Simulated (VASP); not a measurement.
Write the native input for VASP 6.6.1 that does the following.

* Task: single point
* Functional: PBE
* Dispersion: D3(BJ)
* Potentials or basis: VASP PAW PBE potentials, release 64 (Al)
* Cutoff: 520 eV
* k mesh: 18 × 18 × 4
* Occupations: gaussian, width 0.15 eV
* Spin: no spin polarisation
* Dipole correction: no
* Further INCAR settings: ALGO = Fast; EDIFF = 1e-06; NBANDS = 14

The structure of Al lies in POSCAR:

```
Al
1.0
    2.7769904488      0.0000000000      0.0000000000
   -1.3884952244      2.4049442747      0.0000000000
    0.0000000000      0.0000000000      9.2410470711
Al
4
Direct
   -0.0862699258      0.0000000000      0.0000000000
    0.3333333333      0.6666666667      0.2500000000
    0.0862699258      0.0000000000      0.5000000000
    0.6666666667      0.3333333333      0.7500000000
```

This cell differs from its parent crystal: atoms displaced along a vibrational mode, the cell strained.

The input as run:

INCAR

```
PREC = Accurate ; ENCUT = 520
EDIFF = 1E-6 ; ISMEAR = 0
SIGMA = 0.15 ; LREAL = False
LASPH = True ; NELM = 80
ALGO = Fast ; ISIF = 2
LWAVE = False ; LCHARG = True
GGA = PE ; IVDW = 12
LELF = True ; LVHAR = True
NBANDS = 14
```

KPOINTS

```
Automatic mesh
0
Gamma
  18 18 4
```

Potentials or basis: VASP PAW PBE potentials, release 64 (Al).

The run is started by

```sh
$ cat potpaw_PBE.64/Al/POTCAR > POTCAR
$ mpirun -np 1 vasp_std > vasp.out
```

It gave:

- Pressure: 3.0 GPa
- Largest force: 0.213 eV/Å
- Band gap on the k mesh: zero (bands 6 and 7 overlap by 5.38 eV)
- Dispersion energy per atom: -0.361 eV

Caveat: the cell differs from its parent crystal (atoms displaced along a vibrational mode, the cell strained); the cell stands under pressure.

Wall time 3.5 min on 1 thread of Intel(R) Xeon(R) Platinum 8259CL CPU @ 2.50GHz (Skylake/Cascade Lake), on a shared host, peak memory 0.32 GiB.
